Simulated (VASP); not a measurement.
# Ce (Im-3m) in VASP: single point with PBE

Aim: the single point of Ce with PBE.

All numbers are computed with VASP 6.6.1; they aren't measurements. Logs are shortened: lines on timing, memory, paths and dates and some standing lists are left out, and cuts for length are marked.

## (1) The cell of the first run

The structure is cubic, space group Im-3m (No. 229). The conventional cell has a = 3.796 Å, b = 3.796 Å, c = 3.796 Å, α = 90.00°, β = 90.00°, γ = 90.00°. Ce (site symmetry m-3m) has 14 Ce at 3.29 to 3.80 Å within 4.3 Å.

This isn't the form of Ce at room conditions, which is fcc.

## (2) Single point, PBE

Input file POSCAR:

```
Ce
1.0
   -1.8980385343      1.8980385343      1.8980385343
    1.8980385343     -1.8980385343      1.8980385343
    1.8980385343      1.8980385343     -1.8980385343
Ce
1
Direct
    0.0000000000      0.0000000000      0.0000000000
```

Input file INCAR.step1:

```
  PREC = Accurate
  ENCUT = 520
  EDIFF = 1E-7
  ISMEAR = -1
  SIGMA = 0.05
  LREAL = F
  LASPH = T
  NELM = 60
  ALGO = Normal
  ISIF = 2
  LWAVE = F
  LCHARG = T
  LMAXMIX = 6
  GGA = PE
  NBANDS = 12
```

Input file KPOINTS.step1:

```
regular mesh
0
Gamma
  14 14 14
```

Input file INCAR.step2:

```
  PREC = Accurate
  ENCUT = 520
  EDIFF = 1E-7
  ISMEAR = -5
  SIGMA = 0.05
  LREAL = F
  LASPH = T
  NELM = 60
  ALGO = Normal
  ISIF = 2
  LWAVE = F
  LCHARG = F
  LMAXMIX = 6
  GGA = PE
  LORBIT = 10
  NEDOS = 2001
  ICHARG = 11
```

Input file KPOINTS.step2:

```
regular mesh
0
Gamma
  21 21 21
```

Potentials or basis: VASP PAW PBE potentials, release 64 (Ce).

The run is started by

```bash
> cat potpaw_PBE.64/Ce/POTCAR > POTCAR
> cp INCAR.step1 INCAR
> cp KPOINTS.step1 KPOINTS
> mpirun -np 1 vasp_std > vasp.out
> cp INCAR.step2 INCAR
> cp KPOINTS.step2 KPOINTS
> mpirun -np 1 vasp_std > vasp.out
```

OUTCAR:

```text
PREC = Accurate
   ENCUT = 520
   EDIFF = 1E-7
   ISMEAR = -5
   LREAL = F
   LASPH = T
   NELM = 60
   ISIF = 2
   GGA = PE
   LORBIT = 10
   ICHARG = 11

 ion  position               nearest neighbor table
   1  0.000  0.000  0.000-

  LATTYP: Found a body centered cubic cell.
 ALAT       =     3.7960770686

  Lattice vectors:

 A1 = (  -1.8980385343,   1.8980385343,   1.8980385343)
 A2 = (   1.8980385343,  -1.8980385343,   1.8980385343)
 A3 = (   1.8980385343,   1.8980385343,  -1.8980385343)

Analysis of symmetry for initial positions (statically):
=====================================================================
 Subroutine PRICEL returns:
 Original cell was already a primitive cell.

 Routine SETGRP: Setting up the symmetry group for a
 body centered cubic supercell.

 Subroutine GETGRP returns: Found 48 space group operations
 (whereof 48 operations were pure point group operations)
 out of a pool of 48 trial point group operations.

The static configuration has the point symmetry O_h .

Analysis of symmetry for dynamics (positions and initial velocities):
=====================================================================
 Subroutine PRICEL returns:
 Original cell was already a primitive cell.

 Routine SETGRP: Setting up the symmetry group for a
 body centered cubic supercell.

 Subroutine GETGRP returns: Found 48 space group operations
 (whereof 48 operations were pure point group operations)
 out of a pool of 48 trial point group operations.

The dynamic configuration has the point symmetry O_h .

 Subroutine INISYM returns: Found 48 space group operations
 (whereof 48 operations are pure point group operations),
 and found     1 'primitive' translations

----------------------------------------------------------------------------------------

                                     Primitive cell

  volume of cell :      27.3511

  direct lattice vectors                    reciprocal lattice vectors
    -1.898038534  1.898038534  1.898038534     0.000000000  0.263429847  0.263429847
     1.898038534 -1.898038534  1.898038534     0.263429847  0.000000000  0.263429847
     1.898038534  1.898038534 -1.898038534     0.263429847  0.263429847  0.000000000

  length of vectors
     3.287499176  3.287499176  3.287499176     0.372546062  0.372546062  0.372546062

  position of ions in fractional coordinates (direct lattice)
     0.000000000  0.000000000  0.000000000

  ion indices of the primitive-cell ions
   primitive index   ion index
                 1           1

----------------------------------------------------------------------------------------

 KPOINTS: regular mesh

Automatic generation of k-mesh.
 Grid dimensions read from file:
 generate k-points for:   21   21   21

 Generating k-lattice:

  Cartesian coordinates                     Fractional coordinates (reciprocal lattice)
     0.000000000  0.012544278  0.012544278     0.047619048  0.000000000  0.000000000
     0.012544278  0.000000000  0.012544278     0.000000000  0.047619048  0.000000000
     0.012544278  0.012544278  0.000000000     0.000000000  0.000000000  0.047619048

  Length of vectors
     0.017740289  0.017740289  0.017740289

  Shift w.r.t. Gamma in fractional coordinates (k-lattice)
     0.000000000  0.000000000  0.000000000

 TETIRR: Found  10986 inequivalent tetrahedra from    55566

 Subroutine IBZKPT returns following result:
 ===========================================

 Found    286 irreducible k-points:

 Following reciprocal coordinates:
            Coordinates               Weight
  0.000000  0.000000  0.000000      1.000000
  0.047619  0.000000  0.000000     12.000000
  0.095238  0.000000  0.000000     12.000000
  0.142857  0.000000  0.000000     12.000000
  0.190476  0.000000  0.000000     12.000000
  0.238095  0.000000  0.000000     12.000000
[... 16 lines left out ...]
  0.142857  0.095238 -0.000000     48.000000
  0.190476  0.095238  0.000000     48.000000
 [... further k-points ...]
   k-points           NKPTS =    286   k-points in BZ     NKDIM =    286   number of bands    NBANDS=     10
   number of dos      NEDOS =   2001   number of ions     NIONS =      1
   total plane-waves  NPLWV =  13824
   dimension x,y,z NGX =    24 NGY =   24 NGZ =   24
   dimension x,y,z NGXF=    48 NGYF=   48 NGZF=   48
   ions per type =               1
   NGX,Y,Z   is equivalent  to a cutoff of  12.14, 12.14, 12.14 a.u.
   NGXF,Y,Z  is equivalent  to a cutoff of  24.27, 24.27, 24.27 a.u.
 SYSTEM =  unknown system
   PREC   = accura    normal or accurate (medium, high low for compatibility)
   ISTART =      0    job   : 0-new  1-cont  2-samecut
   ICHARG =     11    charge: 1-file 2-atom 10-const
   ISPIN  =      1    spin polarized calculation?
   LNONCOLLINEAR =      F non collinear calculations
   LSORBIT =      F    spin-orbit coupling
   LASPH  =      T    aspherical Exc in radial PAW
   ENCUT  =  520.0 eV  38.22 Ry    6.18 a.u.   6.11  6.11  6.11*2*pi/ulx,y,z
   NELM   =     60;   NELMIN=  2; NELMDL=  0     # of ELM steps
   EDIFF  = 0.1E-06   stopping-criterion for ELM
   LREAL  =      F    real-space projection
   EDIFFG = 0.1E-05   stopping-criterion for IOM
   NSW    =      0    number of steps for IOM
   IBRION =     -1    ionic relax: 0-MD 1-quasi-New 2-CG
   NFREE  =      0    steps in history (QN), initial steepest desc. (CG)
   ISIF   =      2    stress and relaxation
   ISYM   =      2    0-nonsym 1-usesym 2-fastsym
   POTIM  = 0.5000    time-step for ionic-motion
   TEBEG  =    0.0;   TEEND  =   0.0 temperature during run
   PSTRESS=    0.0 pullay stress
   NELECT =      12.0000    total number of electrons
   NUPDOWN=      -1.0000    fix difference up-down
   EMIN   =  10.00;   EMAX   =-10.00  energy-range for DOS
   EFERMI =   0.00;   METHOD = LEGACY
   ISMEAR =    -5;   SIGMA  =   0.05  broadening in eV -4-tet -1-fermi 0-gaus
   EFERMI_NEDOS =   21; number of points for ismear=-14 and -15
   IALGO  =     38    algorithm
   IMIX   =      4    mixing-type and parameters
     AMIX     =   0.40;   BMIX     =  1.00
     AMIX_MAG =   1.60;   BMIX_MAG =  1.00
  volume/ion in A,a.u.               =      27.35       184.57
  Fermi-wavevector in a.u.,A,eV,Ry     =   1.243971  2.350764 21.054521  1.547464
  Thomas-Fermi vector in A             =   2.378258
   LORBIT       =     10    0 simple, 1 ext, 2 COOP (PROOUT), +10 PAW based schemes
   GGA     = PE    functional components
   LHFCALC =     F    Hartree Fock is set to
   AEXX    =    0.0000 exact exchange contribution
   IVDW    =     0    specifies the selected vdW correction
   LEPSILON=     F    determine dielectric tensor
   LRPA    =     F    only Hartree local field effects (RPA)
 non-spin polarized calculation
 Fermi weights with tetrahedron method with Bloechl corrections
  energy-cutoff  :      520.00
  volume of cell :       27.35
 maximum number of plane-waves:       749

 number of electron      12.0000000 magnetization

 Free energy of the ion-electron system (eV)
  ---------------------------------------------------
  ext. energy  EPLUGINS =         0.00000000
  ---------------------------------------------------
  free energy    TOTEN  =        -5.69841154 eV

  energy without entropy =       -5.69841154  energy(sigma->0) =       -5.69841154

 E-fermi :   8.9316     XC(G=0): -11.1312

 val. band max:        9.0121207738   @ k =   0.1905   0.1905   0.1905
 cond. band min:       8.9040031508   @ k =  -0.3333   0.4762   0.1905
 fundamental gap:     -0.1081176230
 Fermi energy:         8.9316498189

 k-point     1 :       0.0000    0.0000    0.0000
  band No.  band energies     occupation
      1     -25.7411      2.00000
      2      -7.0305      2.00000
      3      -7.0305      2.00000
      4      -7.0305      2.00000
      5       6.0779      2.00000
      6       9.0198      0.00000
      7       9.0198      0.00000
      8       9.0198      0.00000
      9       9.8666      0.00000
     10       9.8667      0.00000

 k-point     2 :       0.0476    0.0000    0.0000
  band No.  band energies     occupation
      1     -25.7313      2.00000
      2      -7.1006      2.00000
      3      -7.0501      2.00000
      4      -7.0318      2.00000
      5       6.1835      2.00000
      6       8.9975     -0.04241
      7       9.0143     -0.00049
      8       9.0213      0.00000
      9       9.8422      0.00000
     10       9.8553      0.00000

 k-point     3 :       0.0952    0.0000    0.0000
  band No.  band energies     occupation
      1     -25.7011      2.00000
      2      -7.2995      2.00000
      3      -7.1066      2.00000
      4      -7.0353      2.00000
      5       6.4786      2.00000
      6       8.9356      1.03229
      7       8.9972     -0.02051
      8       9.0256      0.00000
      9       9.7673      0.00000
     10       9.7900      0.00000

 k-point     4 :       0.1429    0.0000    0.0000
  band No.  band energies     occupation
      1     -25.6534      2.00000
      2      -7.5984      2.00000
      3      -7.1937      2.00000
      4      -7.0410      2.00000
      5       6.8915      2.00000
      6       8.8606      2.03234
      7       8.9669     -0.12241
      8       9.0324      0.00000
      9       9.6705      0.00000
     10       9.7131      0.00000
[... 222 lines left out ...]
 k-point    22 :       0.0952    0.0952    0.0000
  band No.  band energies     occupation
      1     -25.6261      2.00000
      2      -7.7527      2.00000
      3      -7.1981      2.00000
      4      -7.0995      2.00000
      5       7.1303      2.00000
      6       8.8058      2.00355
      7       8.9151      1.47149
      8       9.0737      0.00000
      9       9.6307      0.00000
     10       9.7477      0.00000

 k-point    23 :       0.1429    0.0952   -0.0000
  band No.  band energies     occupation
      1     -25.5666      2.00000
      2      -8.0732      2.00000
      3      -7.3061      2.00000
      4      -7.1228      2.00000
      5       7.5149      2.00000
      6       8.7302      2.00000
      7       8.9043      1.63739
      8       9.1009      0.00000
      9       9.5942      0.00000
     10       9.7090      0.00000

 k-point    24 :       0.1905    0.0952    0.0000
  band No.  band energies     occupation
      1     -25.4985      2.00000
      2      -8.4140      2.00000
      3      -7.4392      2.00000
      4      -7.1383      2.00000
      5       7.6925      2.00000
      6       8.7194      2.00000
      7       8.9735      0.16395
      8       9.1368      0.00000
      9       9.5747      0.00000
     10       9.6335      0.00000

 [... further k-points ...]

------------------------ aborting loop because EDIFF is reached ----------------------------------------

  FORCE on cell =-STRESS in cart. coord.  units (eV):
  Direction    XX          YY          ZZ          XY          YZ          ZX
  --------------------------------------------------------------------------------------
  -------------------------------------------------------------------------------------
  Total       -0.6849262     -0.6849262     -0.6849262      0.0000000     -0.0000000      0.0000000
  in kB      -40.1216942    -40.1216942    -40.1216942      0.0000000     -0.0000000      0.0000000
  external PRESSURE =     -40.1216942 kB  Pullay stress =       0.0000000 kB

 VOLUME and BASIS-vectors are now :
 -----------------------------------------------------------------------------
  energy-cutoff  :      520.00
  volume of cell :       27.35
      direct lattice vectors                 reciprocal lattice vectors
    -1.898038534  1.898038534  1.898038534     0.000000000  0.263429847  0.263429847
     1.898038534 -1.898038534  1.898038534     0.263429847  0.000000000  0.263429847
     1.898038534  1.898038534 -1.898038534     0.263429847  0.263429847  0.000000000

 POSITION                                       TOTAL-FORCE (eV/Angst)
 -----------------------------------------------------------------------------------
      0.00000      0.00000      0.00000        -0.000000     -0.000000     -0.000000
 -----------------------------------------------------------------------------------
    total drift:                               -0.000000      0.000000     -0.000000

  FREE ENERGIE OF THE ION-ELECTRON SYSTEM (eV)
  ---------------------------------------------------
  free  energy   TOTEN  =        -5.6984115399 eV

  energy  without entropy=       -5.6984115399  energy(sigma->0) =       -5.69841154

 total charge

# of ion       s       p       d       f       tot
--------------------------------------------------
    1        2.084   5.569   1.266   0.960   9.879
```

It took 62 s on 1 thread of Intel Xeon Platinum 8259CL at 2.50GHz (Skylake/Cascade Lake), shared host; peak memory 0.24 GiB.

What came out:

```
Valence electrons inside the program's atomic spheres : Ce 9.88
```

Caveat: spin-orbit coupling is left out, which moves the levels of the heavy elements; semilocal functionals describe open f shells poorly, which spoils levels, moments and volumes. Spin polarisation is off, so any magnetic state and its effect on volume and gap are missing.
